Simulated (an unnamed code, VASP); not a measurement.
## Two plane-wave programs on Te

```
CELL_PARAMETERS angstrom
4.08209 0.00000 0.00000
-2.04104 3.53519 0.00000
0.00000 0.00000 4.40159
ATOMIC_POSITIONS crystal
Te 0.33333 0.66667 0.25000
Te 0.66667 0.33333 0.75000
```

Alike in both runs: functional PBE; k mesh 14 × 14 × 8; occupations fermi-dirac, width 0.05 eV; non-collinear spin, spin-orbit coupling.

The unnamed code relaxed the structure, and its values are those at the end. VASP's run is a single point on that final structure, the one shown.

|  | VASP | unnamed code |
| --- | --- | --- |
| version | VASP 6.6.1 | unnamed code |
| potentials or method | VASP PAW PBE potentials, release 64 (Te) | PAW with the unnamed code's default frozen-core files, fully relativistic files with spin-orbit coupling |
| plane-wave cutoff (eV) | 520 | 420 |
| valence electrons in the cell | 12 | 32 |

|  | VASP | unnamed code | unnamed code less VASP |
| --- | --- | --- | --- |
| pressure (GPa) | -0.1 | 0.0 | +0.08 |

The functional is the same, so the differences come from potentials, cutoffs and numerics. VASP's potentials hold 12 valence electrons a cell and the unnamed code's 32, so a difference there can come from the potentials and not from the codes.

Time and hardware:

|  | unnamed code | VASP |
| --- | --- | --- |
| wall time | 235 s | not given |
| run on | 2 threads | 1 core |
| processor | Arm Neoverse V1 | Intel Xeon Platinum 8488C (Sapphire Rapids) |
| launch command | `dft run input.yaml --threads 2 --pin off --max-ram 5120MiB --backend cpu --events-out ev --progress --plain --runs-dir out` | `mpirun -np 1 vasp_ncl > vasp.out` |

Each time is that of a single run on a host shared with other jobs, which can slow it. The unnamed code's time covers its whole relaxation, of 13 steps. The unnamed code was a development build. These times show the scale of the cost.
